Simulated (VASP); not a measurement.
Write the native input for VASP 6.6.1 that does the following.

```yaml
Task: single point
Functional: r2SCAN
Potentials_or_basis: VASP PAW PBE potentials, release 64 (Ga_d, P)
Cutoff: 550 eV
k_mesh: 8 × 8 × 8
Occupations: gaussian, width 0.02 eV
Spin: no spin polarisation
Dipole_correction: no
Further_INCAR_settings: ALGO = Normal; EDIFF = 1e-06; NBANDS = 16
```

GaP:

```
Ga P
1.0
     0.02092    2.71916    2.69825
     2.71916    0.02092    2.69825
     2.74008    2.74008    0.00000
Ga P
1 1
Direct
  0.00110 0.00110 0.99890
  0.24890 0.24890 0.25110
```

This cell differs from its parent crystal: strained cell.

These files were run (other wordings do the same):

POSCAR

```
GaP
1.0
    0.0209194368      2.7191644368      2.6982450000
    2.7191644368      0.0209194368      2.6982450000
    2.7400838735      2.7400838735     -0.0000000001
Ga P
1 1
Direct
    0.0010966775      0.0010966775     -0.0010966775
    0.2489033225      0.2489033225      0.2510966775
```

INCAR.step1

```
PREC = Accurate
ENCUT = 550
ISMEAR = 0
SIGMA = 0.02
LREAL = F
LASPH = T
NELM = 120
NBANDS = 16
GGA = PE
ALGO = Normal
EDIFF = 1E-5
LWAVE = T
LCHARG = F
GGA_COMPAT = F
```

INCAR.step2

```
PREC = Accurate
ENCUT = 550
EDIFF = 1E-6
ISMEAR = 0
SIGMA = 0.02
LREAL = F
LASPH = T
NELM = 120
ALGO = Normal
ISIF = 2
LWAVE = F
LCHARG = F
METAGGA = R2SCAN
LMIXTAU = T
NBANDS = 16
ISTART = 1
GGA_COMPAT = F
```

KPOINTS

```
Automatic mesh
0
Gamma
  8 8 8
```

Potentials or basis: VASP PAW PBE potentials, release 64 (Ga_d, P).

Launch:

```console
$ cat potpaw_PBE.64/Ga_d/POTCAR potpaw_PBE.64/P/POTCAR > POTCAR
$ cp INCAR.step1 INCAR
$ mpirun -np 1 vasp_std > vasp.out
$ cp INCAR.step2 INCAR
$ mpirun -np 1 vasp_std > vasp.out
```

Results of the run:

```
Pressure               : 1.3 GPa
Largest force          : 0.005 eV/Å
Band gap on the k mesh : 1.73 eV (least direct gap 2.41 eV)
```

Caveat: the cell differs from its parent crystal (strained cell); the PAW data sets were made with another functional, which shifts forces and pressure a little.

It took 2.4 min on 1 thread of Intel(R) Xeon(R) Platinum 8559C (Emerald Rapids) (shared host), peak memory 0.2 GiB.
